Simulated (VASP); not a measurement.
# SiC (F-43m) in VASP: further runs

Runs on SiC. Level: LDA. Tasks: elastic constants.

Program: VASP 6.6.1. These are calculated values, not measurements. Logs are shortened: lines on timing, memory, paths and dates and some standing lists are left out, and cuts for length are marked.

## Step 1: The cell of the first run

The structure is cubic, space group F-43m (No. 216). The conventional cell has a = 4.288 Å, b = 4.288 Å, c = 4.288 Å, α = 90.00°, β = 90.00°, γ = 90.00°. Si (site symmetry -43m) has 4 C at 1.86 Å within 2.5 Å. C (site symmetry -43m) has 4 Si at 1.86 Å within 2.5 Å.

## Step 2: Elastic constants, LDA

File INCAR:

```
PREC     = Accurate       # precision mode
ENCUT    = 600            # plane-wave cutoff, eV
EDIFF    = 1E-8           # SCF threshold, eV
ISMEAR   = 0              # smearing method
SIGMA    = 0.01           # smearing width, eV
LREAL    = False          # projectors in reciprocal space
LASPH    = True           # aspherical terms in the spheres
NELM     = 80             # most SCF steps
ALGO     = Normal         # electronic algorithm
ISIF     = 3              # what is computed and relaxed
LWAVE    = False          # write WAVECAR
LCHARG   = False          # write CHGCAR
IBRION   = 6              # ionic algorithm
NFREE    = 2            
POTIM    = 0.015          # step
NSW      = 1              # ionic steps
```

File KPOINTS:

```
Automatic mesh
0
Gamma
  10 10 10
```

File POSCAR:

```
SiC
1.0
    0.0000000000      2.1437853280      2.1437853280
    2.1437853280      0.0000000000      2.1437853280
    2.1437853280      2.1437853280      0.0000000000
Si C
1 1
Direct
    0.0000000000      0.0000000000      0.0000000000
    0.7500000000      0.7500000000      0.7500000000
```

Potentials or basis: VASP PAW LDA potentials, release 64 (Si, C).

Launch:

```console
cat potpaw_LDA.64/Si/POTCAR potpaw_LDA.64/C/POTCAR > POTCAR
mpirun -np 1 vasp_std > vasp.out
```

OUTCAR:

```text
PREC = Accurate
   ENCUT = 600
   EDIFF = 1E-8
   ISMEAR = 0
   LREAL = False
   LASPH = True
   NELM = 80
   ISIF = 3
   IBRION = 6
   NFREE = 2
   POTIM = 0.015
   NSW = 1

 ion  position               nearest neighbor table
   1  0.000  0.000  0.000-   2 1.86   2 1.86   2 1.86   2 1.86
   2  0.750  0.750  0.750-   1 1.86   1 1.86   1 1.86   1 1.86

  LATTYP: Found a face centered cubic cell.
 ALAT       =     4.2875706560

  Lattice vectors:

 A1 = (   0.0000000000,   2.1437853280,   2.1437853280)
 A2 = (   2.1437853280,   0.0000000000,   2.1437853280)
 A3 = (   2.1437853280,   2.1437853280,   0.0000000000)

Analysis of symmetry for initial positions (statically):
=====================================================================
 Subroutine PRICEL returns:
 Original cell was already a primitive cell.

 Routine SETGRP: Setting up the symmetry group for a
 face centered cubic supercell.

 Subroutine GETGRP returns: Found 24 space group operations
 (whereof 24 operations were pure point group operations)
 out of a pool of 48 trial point group operations.

The static configuration has the point symmetry T_d .

Analysis of symmetry for dynamics (positions and initial velocities):
=====================================================================
 Subroutine PRICEL returns:
 Original cell was already a primitive cell.

 Routine SETGRP: Setting up the symmetry group for a
 face centered cubic supercell.

 Subroutine GETGRP returns: Found 24 space group operations
 (whereof 24 operations were pure point group operations)
 out of a pool of 48 trial point group operations.

The dynamic configuration has the point symmetry T_d .

 Subroutine INISYM returns: Found 24 space group operations
 (whereof 24 operations are pure point group operations),
 and found     1 'primitive' translations

----------------------------------------------------------------------------------------

                                     Primitive cell

  volume of cell :      19.7049

  direct lattice vectors                    reciprocal lattice vectors
     0.000000000  2.143785328  2.143785328    -0.233232308  0.233232308  0.233232308
     2.143785328  0.000000000  2.143785328     0.233232308 -0.233232308  0.233232308
     2.143785328  2.143785328  0.000000000     0.233232308  0.233232308 -0.233232308

  length of vectors
     3.031770286  3.031770286  3.031770286     0.403970207  0.403970207  0.403970207

  position of ions in fractional coordinates (direct lattice)
     0.000000000  0.000000000  0.000000000
     0.750000000  0.750000000  0.750000000

  ion indices of the primitive-cell ions
   primitive index   ion index
                 1           1
                 2           2

----------------------------------------------------------------------------------------

 KPOINTS: Automatic mesh

Automatic generation of k-mesh.
 Grid dimensions read from file:
 generate k-points for:   10   10   10

 Generating k-lattice:

  Cartesian coordinates                     Fractional coordinates (reciprocal lattice)
    -0.023323231  0.023323231  0.023323231     0.100000000  0.000000000  0.000000000
     0.023323231 -0.023323231  0.023323231     0.000000000  0.100000000  0.000000000
     0.023323231  0.023323231 -0.023323231     0.000000000  0.000000000  0.100000000

  Length of vectors
     0.040397021  0.040397021  0.040397021

  Shift w.r.t. Gamma in fractional coordinates (k-lattice)
     0.000000000  0.000000000  0.000000000

 Subroutine IBZKPT returns following result:
 ===========================================

 Found     47 irreducible k-points:

 Following reciprocal coordinates:
            Coordinates               Weight
  0.000000  0.000000  0.000000      1.000000
[... 61 lines left out ...]
     AMIX     =   0.40;   BMIX     =  1.00
     AMIX_MAG =   1.60;   BMIX_MAG =  1.00
  volume/ion in A,a.u.               =       9.85        66.49
  Fermi-wavevector in a.u.,A,eV,Ry     =   1.212217  2.290757 19.993338  1.469469
  Thomas-Fermi vector in A             =   2.347708
   LORBIT       =      0    0 simple, 1 ext, 2 COOP (PROOUT), +10 PAW based schemes
   GGA     = CA    functional components
   LHFCALC =     F    Hartree Fock is set to
   AEXX    =    0.0000 exact exchange contribution
   IVDW    =     0    specifies the selected vdW correction
   LEPSILON=     F    determine dielectric tensor
   LRPA    =     F    only Hartree local field effects (RPA)
 finite differences with symmetry
 non-spin polarized calculation
 Gauss-broadening in eV      SIGMA  =   0.01
  energy-cutoff  :      600.00
  volume of cell :       19.70
 maximum number of plane-waves:       678
   NGX = 13   NGY = 13   NGZ = 13

--------------------------------------- Ionic step        1  -------------------------------------------

 number of electron       7.9999999 magnetization

 Free energy of the ion-electron system (eV)
  ---------------------------------------------------
  ext. energy  EPLUGINS =         0.00000000
  ---------------------------------------------------
  free energy    TOTEN  =       -16.63067395 eV

  energy without entropy =      -16.63067395  energy(sigma->0) =      -16.63067395

------------------------ aborting loop because EDIFF is reached ----------------------------------------

  FORCE on cell =-STRESS in cart. coord.  units (eV):
  Direction    XX          YY          ZZ          XY          YZ          ZX
  --------------------------------------------------------------------------------------
  -------------------------------------------------------------------------------------
  Total        0.8929704      0.8929704      0.8929704      0.0000000      0.0000000     -0.0000000
  in kB       72.6062085     72.6062085     72.6062085      0.0000000      0.0000000     -0.0000000
  external PRESSURE =      72.6062085 kB  Pullay stress =       0.0000000 kB
[... 89 lines left out ...]
  FREE ENERGIE OF THE ION-ELECTRON SYSTEM (eV)
  ---------------------------------------------------
  free  energy   TOTEN  =       -16.6113038603 eV

  energy  without entropy=      -16.6113038603  energy(sigma->0) =      -16.61130386

[... ionic steps 4 to 14 ...]

--------------------------------------- Ionic step       15  -------------------------------------------

 number of electron       7.9999999 magnetization

------------------------ aborting loop because EDIFF is reached ----------------------------------------
[... 67 lines left out ...]
--------------------------------------- Ionic step       17  -------------------------------------------

 number of electron       7.9999999 magnetization

 Free energy of the ion-electron system (eV)
  ---------------------------------------------------
  ext. energy  EPLUGINS =         0.00000000
  ---------------------------------------------------
  free energy    TOTEN  =       -16.62831045 eV

  energy without entropy =      -16.62831045  energy(sigma->0) =      -16.62831045

 E-fermi :   8.7633     XC(G=0): -11.7657

 val. band max:        8.6975945300   @ k =   0.0000   0.0000   0.0000
 cond. band min:       9.8878242070   @ k =   0.5000   0.5000   0.0000
 fundamental gap:      1.1902296769
 Fermi energy:         8.7633456897

 k-point     1 :       0.0000    0.0000    0.0000
  band No.  band energies     occupation
      1      -7.0762      2.00000
      2       8.5535      2.00000
      3       8.6268      2.00000
      4       8.6976      2.00000
      5      15.4957      0.00000
      6      16.1349      0.00000
      7      16.1626      0.00000
      8      16.1919      0.00000
[... 243 lines left out ...]
 k-point    24 :       0.4000    0.3000    0.0000
  band No.  band energies     occupation
      1      -3.7854      2.00000
      2       3.0569      2.00000
      3       5.3379      2.00000
      4       5.9199      2.00000
      5      11.4716      0.00000
      6      14.3302      0.00000
      7      20.6383      0.00000
      8      20.8495      0.00000

 [... further k-points ...]

------------------------ aborting loop because EDIFF is reached ----------------------------------------

  FORCE on cell =-STRESS in cart. coord.  units (eV):
  Direction    XX          YY          ZZ          XY          YZ          ZX
  --------------------------------------------------------------------------------------
  -------------------------------------------------------------------------------------
  Total        0.8923358      0.8986587      0.8986587      0.0000000     -0.1555215      0.0000000
  in kB       72.5546119     73.0687207     73.0687207      0.0000000    -12.6452397      0.0000000
  external PRESSURE =      72.8973511 kB  Pullay stress =       0.0000000 kB
[... 17 lines left out ...]
  FREE ENERGIE OF THE ION-ELECTRON SYSTEM (eV)
  ---------------------------------------------------
  free  energy   TOTEN  =       -16.6283104540 eV

  energy  without entropy=      -16.6283104540  energy(sigma->0) =      -16.62831045

 INTERNAL STRAIN TENSORS FROM STRAINED CELLS
 ============================================

 INTERNAL STRAIN TENSOR FOR ION    1 for displacements in x,y,z  (eV/Angst):
          X           Y           Z          XY          YZ          ZX
  --------------------------------------------------------------------------------
  x     0.00000    -0.00000     0.00000     0.00000   -10.37379     0.00000
  y    -0.00000    -0.00000     0.00000     0.00000    -0.00000   -10.37331
  z     0.00000    -0.00000     0.00000   -10.37302    -0.00000     0.00000

 INTERNAL STRAIN TENSORS FROM DISPLACED ATOMS
 ============================================

 INTERNAL STRAIN TENSOR FOR ION    1 for displacements in x,y,z  (eV/Angst):
          X           Y           Z          XY          YZ          ZX
  --------------------------------------------------------------------------------
  x    -0.00000     0.00000     0.00000     0.00000   -10.36626     0.00000
  y     0.00000     0.00000     0.00000     0.00000     0.00000   -10.36626
  z     0.00000     0.00000    -0.00000   -10.36626     0.00000     0.00000

 INTERNAL STRAIN TENSOR FOR ION    2 for displacements in x,y,z  (eV/Angst):
          X           Y           Z          XY          YZ          ZX
  --------------------------------------------------------------------------------
  x     0.00000     0.00000     0.00000     0.00000    10.36679     0.00000
  y     0.00000    -0.00000     0.00000     0.00000     0.00000    10.36679
  z     0.00000     0.00000     0.00000    10.36679     0.00000     0.00000

 Eigenvectors and eigenvalues of the dynamical matrix
 ----------------------------------------------------

   1 f  =   24.702044 THz   155.207519 2PiTHz  823.971490 cm-1   102.159399 meV
             X         Y         Z           dx          dy          dz
      0.000000  0.000000  0.000000    -0.254038   -0.484795    0.000000
      3.215678  3.215678  3.215678     0.388455    0.741310    0.000000
[... 21 lines left out ...]
   6 f/i=    0.000150 THz     0.000945 2PiTHz    0.005018 cm-1     0.000622 meV
             X         Y         Z           dx          dy          dz
      0.000000  0.000000  0.000000    -0.644581   -0.533811    0.000000
      3.215678  3.215678  3.215678    -0.421537   -0.349097    0.000000

--------------------------------------------------------------------------------------------------------

 ELASTIC MODULI CONTR FROM IONIC RELAXATION (kBar)
 Direction    XX          YY          ZZ          XY          YZ          ZX
 --------------------------------------------------------------------------------
 XX          -0.0000     -0.0000      0.0000      0.0000     -0.0000      0.0000
 YY          -0.0000     -0.0000      0.0000      0.0000     -0.0000      0.0000
 ZZ           0.0000      0.0000     -0.0000     -0.0000      0.0000     -0.0000
 XY           0.0000      0.0000     -0.0000   -415.9909      0.0000     -0.0000
 YZ          -0.0000     -0.0000      0.0000      0.0000   -415.9909      0.0000
 ZX           0.0000      0.0000     -0.0000     -0.0000     -0.0000   -415.9909
 --------------------------------------------------------------------------------

 TOTAL ELASTIC MODULI (kBar)
 Direction    XX          YY          ZZ          XY          YZ          ZX
 --------------------------------------------------------------------------------
 XX        4223.7813   1617.5369   1617.5369     -0.0000      0.0000     -0.0000
 YY        1617.5369   4223.7813   1617.5369     -0.0000     -0.0000     -0.0000
 ZZ        1617.5369   1617.5369   4223.7813     -0.0000      0.0000      0.0000
 XY          -0.0000     -0.0000     -0.0000   2648.2919      0.0000     -0.0000
 YZ           0.0000     -0.0000      0.0000      0.0000   2648.2919      0.0000
 ZX          -0.0000     -0.0000      0.0000     -0.0000     -0.0000   2648.2919
 --------------------------------------------------------------------------------
```

It took 2.8 min on 1 thread of Intel Xeon Platinum 8259CL at 2.50GHz (Skylake/Cascade Lake), shared host; peak memory 0.23 GiB.

What came out:

| Quantity | Value |
| --- | --- |
| Elastic constants C11, C12, C44 | 430, 169, 265 GPa |
| Voigt bulk modulus | 256 GPa |
| Highest phonon frequency at Γ, LO-TO splitting left out | 824 cm⁻¹ |

Phonon frequencies in cm⁻¹ (negative: imaginary):
```tsv
q point	frequencies
(0.000, 0.000, 0.000)	0 0 0 824 824 824
```

Elastic tensor in Voigt notation (GPa, in the Cartesian axes of the cell as first typed):
```
430 169 169   0   0   0
169 430 169   0   0   0
169 169 430   0   0   0
  0   0   0 265   0   0
  0   0   0   0 265   0
  0   0   0   0   0 265
```

Clamped-ion elastic tensor (GPa):
```
430 169 169   0   0   0
169 430 169   0   0   0
169 169 430   0   0   0
  0   0   0 306   0   0
  0   0   0   0 306   0
  0   0   0   0   0 306
```

On the elastic constants: the cell is under a pressure of 7.3 GPa, the mean of the first three numbers on OUTCAR's first "in kB" line. VASP's IBRION = 6 tables leave the pressure out of the nine constants of the upper-left block (C11, C12, …, C33). This is a convention, and it matters only for a stressed cell: the moduli and the test of stability need the slopes of stress against strain, which include it. So 7.3 GPa was added to those nine, and the others, such as C44, are unchanged. That makes C11 430 GPa in place of 422, and the Voigt bulk modulus 256 GPa in place of 249. The table in the OUTCAR excerpt is as VASP printed it.

Caveat: the cell is under stress, which shifts elastic constants.

## Step 3: Elastic constants, LDA

This run uses another cell than the first one, of 9.97 Å³/atom, 1.012 times its volume.

File INCAR:

```
ALGO = Normal
EDIFF = 1E-8
ENCUT = 600
GGA = CA
IBRION = 6
ISIF = 3
ISMEAR = 0
LASPH = T
LCHARG = F
LREAL = F
LWAVE = F
NBANDS = 11
NELM = 100
NFREE = 2
NSW = 1
POTIM = 0.015
PREC = Accurate
SIGMA = 0.01
```

File KPOINTS:

```
k-points
0
Gamma
  10 10 10
```

File POSCAR:

```
SiC
1.0
    0.0000000000      2.1524133175      2.1524133175
    2.1524133175      0.0000000000      2.1524133175
    2.1524133175      2.1524133175      0.0000000000
Si C
1 1
Direct
    0.0000000000      0.0000000000      0.0000000000
    0.7500000000      0.7500000000      0.7500000000
```

Potentials or basis: VASP PAW LDA potentials, release 64 (Si, C).

Launch:

```console
cat potpaw_LDA.64/Si/POTCAR potpaw_LDA.64/C/POTCAR > POTCAR
mpirun -np 1 vasp_std > vasp.out
```

OUTCAR:

```text
EDIFF = 1E-8
   ENCUT = 600
   GGA = CA
   IBRION = 6
   ISIF = 3
   ISMEAR = 0
   LASPH = T
   LREAL = F
   NELM = 100
   NFREE = 2
   NSW = 1
   POTIM = 0.015
   PREC = Accurate

 ion  position               nearest neighbor table
   1  0.000  0.000  0.000-   2 1.86   2 1.86   2 1.86   2 1.86
   2  0.750  0.750  0.750-   1 1.86   1 1.86   1 1.86   1 1.86
[... 785 lines left out ...]
             X         Y         Z           dx          dy          dz
      0.000000  0.000000  0.000000     0.000000    0.547300    0.000000
      3.228620  3.228620  3.228620     0.000000   -0.836937    0.000000
[... 21 lines left out ...]
   6 f/i=    0.000512 THz     0.003219 2PiTHz    0.017089 cm-1     0.002119 meV
             X         Y         Z           dx          dy          dz
      0.000000  0.000000  0.000000     0.000000    0.000000    0.836937
      3.228620  3.228620  3.228620     0.000000    0.000000    0.547300

--------------------------------------------------------------------------------------------------------

 ELASTIC MODULI CONTR FROM IONIC RELAXATION (kBar)
 Direction    XX          YY          ZZ          XY          YZ          ZX
 --------------------------------------------------------------------------------
 XX          -0.0000     -0.0000     -0.0000      0.0000      0.0000     -0.0000
 YY          -0.0000     -0.0000     -0.0000      0.0000      0.0000      0.0000
 ZZ          -0.0000     -0.0000     -0.0000      0.0000      0.0000     -0.0000
 XY           0.0000      0.0000      0.0000   -368.2264     -0.0000     -0.0000
 YZ           0.0000      0.0000      0.0000     -0.0000   -368.2264      0.0000
 ZX          -0.0000      0.0000     -0.0000     -0.0000      0.0000   -368.2264
 --------------------------------------------------------------------------------

 TOTAL ELASTIC MODULI (kBar)
 Direction    XX          YY          ZZ          XY          YZ          ZX
 --------------------------------------------------------------------------------
 XX        4140.1308   1534.9499   1534.9499      0.0000      0.0000     -0.0000
 YY        1534.9499   4140.1308   1534.9499     -0.0000     -0.0000      0.0000
 ZZ        1534.9499   1534.9499   4140.1308      0.0000      0.0000      0.0000
 XY           0.0000     -0.0000      0.0000   2599.8295     -0.0000     -0.0000
 YZ           0.0000     -0.0000      0.0000     -0.0000   2599.8295      0.0000
 ZX          -0.0000      0.0000      0.0000     -0.0000      0.0000   2599.8295
 --------------------------------------------------------------------------------
```

OSZICAR:

```text
N       E                     dE             d eps       ncg     rms          rms(c)
DAV:   1     0.475058036284E+01    0.47506E+01   -0.43771E+03  1058   0.693E+02
DAV:   2    -0.180404340875E+02   -0.22791E+02   -0.21562E+02  1300   0.118E+02
DAV:   3    -0.187846438286E+02   -0.74421E+00   -0.74247E+00  1279   0.180E+01
[... 174 lines left out ...]
DAV:   2    -0.166380982357E+02    0.23173E-02   -0.12484E-02  4647   0.828E-01    0.150E-01
DAV:   3    -0.166371923495E+02    0.90589E-03   -0.29316E-03  4351   0.336E-01    0.263E-02
DAV:   4    -0.166372053116E+02   -0.12962E-04   -0.16489E-04  4533   0.100E-01    0.164E-02
DAV:   5    -0.166372036896E+02    0.16220E-05   -0.27153E-06  4460   0.112E-02    0.155E-03
DAV:   6    -0.166372036977E+02   -0.80609E-08   -0.88677E-08  4464   0.209E-03
  17 F= -.16637204E+02 E0= -.16637204E+02  d E =-.475568E-16
```

Run time: 3.6 min. Hardware: 1 thread of Intel Xeon Platinum 8259CL at 2.50GHz (Skylake/Cascade Lake), shared host; peak memory 0.24 GiB.

Results:

- Elastic constants C11, C12, C44: 418, 158, 260 GPa
- Voigt bulk modulus: 245 GPa
- Highest phonon frequency at Γ, LO-TO splitting left out: 813 cm⁻¹

Phonon frequencies in cm⁻¹ (negative: imaginary):
| q point | frequencies |
| --- | --- |
| (0.000, 0.000, 0.000) | 0 0 0 813 813 813 |

Elastic tensor in Voigt notation (GPa, in the Cartesian axes of the cell as first typed):
```
418 158 158   0   0   0
158 418 158   0   0   0
158 158 418   0   0   0
  0   0   0 260   0   0
  0   0   0   0 260   0
  0   0   0   0   0 260
```

Clamped-ion elastic tensor (GPa):
```
418 158 158   0   0   0
158 418 158   0   0   0
158 158 418   0   0   0
  0   0   0 297   0   0
  0   0   0   0 297   0
  0   0   0   0   0 297
```

On the elastic constants: here the cell is under a pressure of 4.2 GPa, so 4.2 GPa was added to the nine constants of the upper-left block (C11, C12, …, C33). That makes C11 418 GPa in place of 414, and the Voigt bulk modulus 245 GPa in place of 240. The table in the OUTCAR excerpt is as VASP printed it.

Caveat: the cell is under stress, which shifts elastic constants.

(Part 1 of 2 ends here.)
